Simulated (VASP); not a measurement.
# SiC (P6_3mc) in VASP: single point with LDA

Aim: the single point of SiC with LDA.

All numbers are computed with VASP 6.6.1; they aren't measurements. Logs are shortened: lines on timing, memory, paths and dates and some standing lists are left out, and cuts for length are marked.

## 1. The cell of the first run

It takes space group P6_3mc (No. 186, hexagonal). The conventional cell has a = 3.056 Å, b = 3.056 Å, c = 5.016 Å, α = 90.00°, β = 90.00°, γ = 120.00°. Si (site symmetry 3m) has 4 C at 1.87 to 1.89 Å within 2.5 Å. Within 2.5 Å of C (site symmetry 3m) lie 4 Si at 1.87 to 1.89 Å.

## 2. Single point, LDA

INCAR

```
SYSTEM = SiC
PREC = Accurate
ENCUT = 600
EDIFF = 1E-6
ISMEAR = 0
SIGMA = 0.02
LREAL = .FALSE.
LASPH = .TRUE.
NELM = 120
ALGO = Normal
ISIF = 2
LWAVE = .FALSE.
LCHARG = .FALSE.
GGA = CA
NBANDS = 16
GGA_COMPAT = .FALSE.
```

KPOINTS

```
regular mesh
0
G
  12 12 6
  0 0 0
```

POSCAR

```
SiC
1.0
    3.0564146835      0.0000000000      0.0000000000
   -1.5282073418      2.6469327604      0.0000000000
    0.0000000000      0.0000000000      5.0160406373
Si C
2 2
Direct
    0.3333333333      0.6666666667      0.0005965444
    0.6666666667      0.3333333333      0.5005965444
    0.3333333333      0.6666666667      0.3764034556
    0.6666666667      0.3333333333      0.8764034556
```

Potentials or basis: VASP PAW LDA potentials, release 64 (Si, C).

Started as:

```
cat potpaw_LDA.64/Si/POTCAR potpaw_LDA.64/C/POTCAR > POTCAR
mpirun -np 1 vasp_std > vasp.out
```

OUTCAR:

```text
SYSTEM = SiC
   PREC = Accurate
   ENCUT = 600
   EDIFF = 1E-6
   ISMEAR = 0
   LREAL = .FALSE.
   LASPH = .TRUE.
   NELM = 120
   ISIF = 2
   GGA = CA

 ion  position               nearest neighbor table
   1  0.333  0.667  0.001-   4 1.87   4 1.87   4 1.87   3 1.89   2 3.07   2 3.07   2 3.07   2 3.07
                             2 3.07   2 3.07
   2  0.667  0.333  0.501-   3 1.87   3 1.87   3 1.87   4 1.89   1 3.07   1 3.07   1 3.07   1 3.07
                             1 3.07   1 3.07
   3  0.333  0.667  0.376-   2 1.87   2 1.87   2 1.87   1 1.89
   4  0.667  0.333  0.876-   1 1.87   1 1.87   1 1.87   2 1.89

  LATTYP: Found a hexagonal cell.
 ALAT       =     3.0564146835
 C/A-ratio  =     1.6411518582

  Lattice vectors:

 A1 = (   3.0564146835,   0.0000000000,   0.0000000000)
 A2 = (  -1.5282073418,   2.6469327604,   0.0000000000)
 A3 = (   0.0000000000,   0.0000000000,   5.0160406373)

Analysis of symmetry for initial positions (statically):
=====================================================================
 Subroutine PRICEL returns:
 Original cell was already a primitive cell.

 Routine SETGRP: Setting up the symmetry group for a
 hexagonal supercell.

 Subroutine GETGRP returns: Found 12 space group operations
 (whereof  6 operations were pure point group operations)
 out of a pool of 24 trial point group operations.

The static configuration has the point symmetry C_3v.
 The point group associated with its full space group is C_6v.

Analysis of symmetry for dynamics (positions and initial velocities):
=====================================================================
 Subroutine PRICEL returns:
 Original cell was already a primitive cell.

 Routine SETGRP: Setting up the symmetry group for a
 hexagonal supercell.

 Subroutine GETGRP returns: Found 12 space group operations
 (whereof  6 operations were pure point group operations)
 out of a pool of 24 trial point group operations.

The dynamic configuration has the point symmetry C_3v.
 The point group associated with its full space group is C_6v.

 Subroutine INISYM returns: Found 12 space group operations
 (whereof  6 operations are pure point group operations),
 and found     1 'primitive' translations

----------------------------------------------------------------------------------------

                                     Primitive cell

  volume of cell :      40.5804

  direct lattice vectors                    reciprocal lattice vectors
     3.056414683  0.000000000  0.000000000     0.327180734  0.188897885  0.000000000
    -1.528207342  2.646932760  0.000000000     0.000000000  0.377795770  0.000000000
     0.000000000  0.000000000  5.016040637     0.000000000  0.000000000  0.199360426

  length of vectors
     3.056414683  3.056414684  5.016040637     0.377795770  0.377795770  0.199360426

  position of ions in fractional coordinates (direct lattice)
     0.333333333  0.666666667  0.000596544
     0.666666667  0.333333333  0.500596544
     0.333333333  0.666666667  0.376403456
     0.666666667  0.333333333  0.876403456

  ion indices of the primitive-cell ions
   primitive index   ion index
                 1           1
                 2           2
                 3           3
                 4           4

----------------------------------------------------------------------------------------

 KPOINTS: regular mesh

Automatic generation of k-mesh.
 Grid dimensions read from file:
 generate k-points for:   12   12    6

 Generating k-lattice:

  Cartesian coordinates                     Fractional coordinates (reciprocal lattice)
     0.027265061  0.015741490  0.000000000     0.083333333  0.000000000  0.000000000
     0.000000000  0.031482981  0.000000000     0.000000000  0.083333333  0.000000000
     0.000000000  0.000000000  0.033226738     0.000000000  0.000000000  0.166666667

  Length of vectors
     0.031482981  0.031482981  0.033226738

  Shift w.r.t. Gamma in fractional coordinates (k-lattice)
     0.000000000  0.000000000  0.000000000

 Subroutine IBZKPT returns following result:
 ===========================================

 Found     76 irreducible k-points:

 Following reciprocal coordinates:
            Coordinates               Weight
  0.000000  0.000000  0.000000      1.000000
  0.083333  0.000000  0.000000      6.000000
  0.166667  0.000000  0.000000      6.000000
  0.250000  0.000000  0.000000      6.000000
  0.333333 -0.000000  0.000000      6.000000
  0.416667 -0.000000  0.000000      6.000000
[... 16 lines left out ...]
  0.250000  0.000000  0.166667     12.000000
  0.333333 -0.000000  0.166667     12.000000
 [... further k-points ...]
   k-points           NKPTS =     76   k-points in BZ     NKDIM =     76   number of bands    NBANDS=     16
   number of dos      NEDOS =    301   number of ions     NIONS =      4
   total plane-waves  NPLWV =  23040
   dimension x,y,z NGX =    24 NGY =   24 NGZ =   40
   dimension x,y,z NGXF=    48 NGYF=   48 NGZF=   80
   ions per type =               2   2
   NGX,Y,Z   is equivalent  to a cutoff of  13.05, 13.05, 13.26 a.u.
   NGXF,Y,Z  is equivalent  to a cutoff of  26.11, 26.11, 26.51 a.u.
 SYSTEM =  SiC
   PREC   = accura    normal or accurate (medium, high low for compatibility)
   ISTART =      0    job   : 0-new  1-cont  2-samecut
   ICHARG =      2    charge: 1-file 2-atom 10-const
   ISPIN  =      1    spin polarized calculation?
   LNONCOLLINEAR =      F non collinear calculations
   LSORBIT =      F    spin-orbit coupling
   LASPH  =      T    aspherical Exc in radial PAW
   ENCUT  =  600.0 eV  44.10 Ry    6.64 a.u.   6.10  6.10 10.02*2*pi/ulx,y,z
   NELM   =    120;   NELMIN=  2; NELMDL= -5     # of ELM steps
   EDIFF  = 0.1E-05   stopping-criterion for ELM
   LREAL  =      F    real-space projection
   EDIFFG = 0.1E-04   stopping-criterion for IOM
   NSW    =      0    number of steps for IOM
   IBRION =     -1    ionic relax: 0-MD 1-quasi-New 2-CG
   NFREE  =      0    steps in history (QN), initial steepest desc. (CG)
   ISIF   =      2    stress and relaxation
   ISYM   =      2    0-nonsym 1-usesym 2-fastsym
   POTIM  = 0.5000    time-step for ionic-motion
   TEBEG  =    0.0;   TEEND  =   0.0 temperature during run
   PSTRESS=    0.0 pullay stress
   NELECT =      16.0000    total number of electrons
   NUPDOWN=      -1.0000    fix difference up-down
   EMIN   =  10.00;   EMAX   =-10.00  energy-range for DOS
   EFERMI =   0.00;   METHOD = LEGACY
   ISMEAR =     0;   SIGMA  =   0.02  broadening in eV -4-tet -1-fermi 0-gaus
   EFERMI_NEDOS =   21; number of points for ismear=-14 and -15
   IALGO  =     38    algorithm
   IMIX   =      4    mixing-type and parameters
     AMIX     =   0.40;   BMIX     =  1.00
     AMIX_MAG =   1.60;   BMIX_MAG =  1.00
  volume/ion in A,a.u.               =      10.15        68.46
  Fermi-wavevector in a.u.,A,eV,Ry     =   1.200446  2.268515 19.606967  1.441071
  Thomas-Fermi vector in A             =   2.336282
   LORBIT       =      0    0 simple, 1 ext, 2 COOP (PROOUT), +10 PAW based schemes
   GGA     = CA    functional components
   LHFCALC =     F    Hartree Fock is set to
   AEXX    =    0.0000 exact exchange contribution
   IVDW    =     0    specifies the selected vdW correction
   LEPSILON=     F    determine dielectric tensor
   LRPA    =     F    only Hartree local field effects (RPA)
 non-spin polarized calculation
 Gauss-broadening in eV      SIGMA  =   0.02
  energy-cutoff  :      600.00
  volume of cell :       40.58
 maximum number of plane-waves:      1377
   NGX = 13   NGY = 13   NGZ = 21

 number of electron      15.9999999 magnetization

 Free energy of the ion-electron system (eV)
  ---------------------------------------------------
  ext. energy  EPLUGINS =         0.00000000
  ---------------------------------------------------
  free energy    TOTEN  =       -33.28017941 eV

  energy without entropy =      -33.28017941  energy(sigma->0) =      -33.28017941

 E-fermi :   8.5228     XC(G=0): -11.6325

 val. band max:        8.4335462288   @ k =   0.0000   0.0000   0.0000
 cond. band min:      10.5494058045   @ k =   0.3333   0.3333   0.0000
 fundamental gap:      2.1158595758
 Fermi energy:         8.5228180340

 k-point     1 :       0.0000    0.0000    0.0000
  band No.  band energies     occupation
      1      -7.1991      2.00000
      2      -3.5096      2.00000
      3      -0.3943      2.00000
      4       7.1085      2.00000
      5       7.1085      2.00000
      6       8.3187      2.00000
[... 8 lines left out ...]
     15      17.4139      0.00000
     16      19.7499      0.00000

 k-point     2 :       0.0833    0.0000    0.0000
  band No.  band energies     occupation
      1      -7.0764      2.00000
      2      -3.4043      2.00000
      3      -0.2804      2.00000
      4       6.4210      2.00000
      5       6.8921      2.00000
      6       7.9821      2.00000
[... 8 lines left out ...]
     15      17.7151      0.00000
     16      18.8310      0.00000

 k-point     3 :       0.1667    0.0000    0.0000
  band No.  band energies     occupation
      1      -6.7110      2.00000
      2      -3.0965      2.00000
      3       0.0531      2.00000
      4       4.9158      2.00000
      5       6.4051      2.00000
      6       6.8819      2.00000
[... 8 lines left out ...]
     15      18.0170      0.00000
     16      18.3526      0.00000

 k-point     4 :       0.2500    0.0000    0.0000
  band No.  band energies     occupation
      1      -6.1136      2.00000
      2      -2.6217      2.00000
      3       0.5638      2.00000
      4       3.2578      2.00000
      5       5.4998      2.00000
      6       5.8786      2.00000
[... 8 lines left out ...]
     15      18.5296      0.00000
     16      19.2437      0.00000
[... 324 lines left out ...]
 k-point    22 :       0.1667    0.0000    0.1667
  band No.  band energies     occupation
      1      -6.5742      2.00000
      2      -3.6552      2.00000
      3       0.8110      2.00000
      4       5.0376      2.00000
      5       6.4969      2.00000
      6       6.4984      2.00000
[... 8 lines left out ...]
     15      18.2026      0.00000
     16      18.7249      0.00000

 k-point    23 :       0.2500    0.0000    0.1667
  band No.  band energies     occupation
      1      -5.9789      2.00000
      2      -3.1418      2.00000
      3       1.2054      2.00000
      4       3.4589      2.00000
      5       5.1049      2.00000
      6       5.9775      2.00000
[... 8 lines left out ...]
     15      19.2111      0.00000
     16      19.2834      0.00000

 k-point    24 :       0.3333   -0.0000    0.1667
  band No.  band energies     occupation
      1      -5.1796      2.00000
      2      -2.5269      2.00000
      3       1.0613      2.00000
      4       2.6965      2.00000
      5       3.6558      2.00000
      6       5.5472      2.00000
[... 8 lines left out ...]
     15      19.8006      0.00000
     16      20.5061      0.00000

 [... further k-points ...]

------------------------ aborting loop because EDIFF is reached ----------------------------------------

  FORCE on cell =-STRESS in cart. coord.  units (eV):
  Direction    XX          YY          ZZ          XY          YZ          ZX
  --------------------------------------------------------------------------------------
  -------------------------------------------------------------------------------------
  Total        0.0552208      0.0552208      0.0599222     -0.0000000      0.0000000      0.0000000
  in kB        2.1802048      2.1802048      2.3658236     -0.0000000      0.0000000      0.0000000
  external PRESSURE =       2.2420778 kB  Pullay stress =       0.0000000 kB

 VOLUME and BASIS-vectors are now :
 -----------------------------------------------------------------------------
  energy-cutoff  :      600.00
  volume of cell :       40.58
      direct lattice vectors                 reciprocal lattice vectors
     3.056414683  0.000000000  0.000000000     0.327180734  0.188897885  0.000000000
    -1.528207342  2.646932760  0.000000000     0.000000000  0.377795770  0.000000000
     0.000000000  0.000000000  5.016040637     0.000000000  0.000000000  0.199360426

 POSITION                                       TOTAL-FORCE (eV/Angst)
 -----------------------------------------------------------------------------------
     -0.00000      1.76462      0.00299        -0.000000     -0.000000      0.000280
      1.52821      0.88231      2.51101         0.000000      0.000000      0.000280
     -0.00000      1.76462      1.88806        -0.000000      0.000000     -0.000280
      1.52821      0.88231      4.39608         0.000000      0.000000     -0.000280
 -----------------------------------------------------------------------------------
    total drift:                               -0.000000      0.000000     -0.000057

  FREE ENERGIE OF THE ION-ELECTRON SYSTEM (eV)
  ---------------------------------------------------
  free  energy   TOTEN  =       -33.2801794131 eV

  energy  without entropy=      -33.2801794131  energy(sigma->0) =      -33.28017941
```

Wall time 26 s (1 thread of Intel Xeon (Emerald Rapids), shared host); peak memory 0.17 GiB.

What came out:

```yaml
Free_energy: -33.2802 eV
Pressure: 0.2 GPa
Band_gap_on_the_k_mesh: 2.12 eV (least direct gap 3.91 eV)
```

A k mesh can miss the band edges.
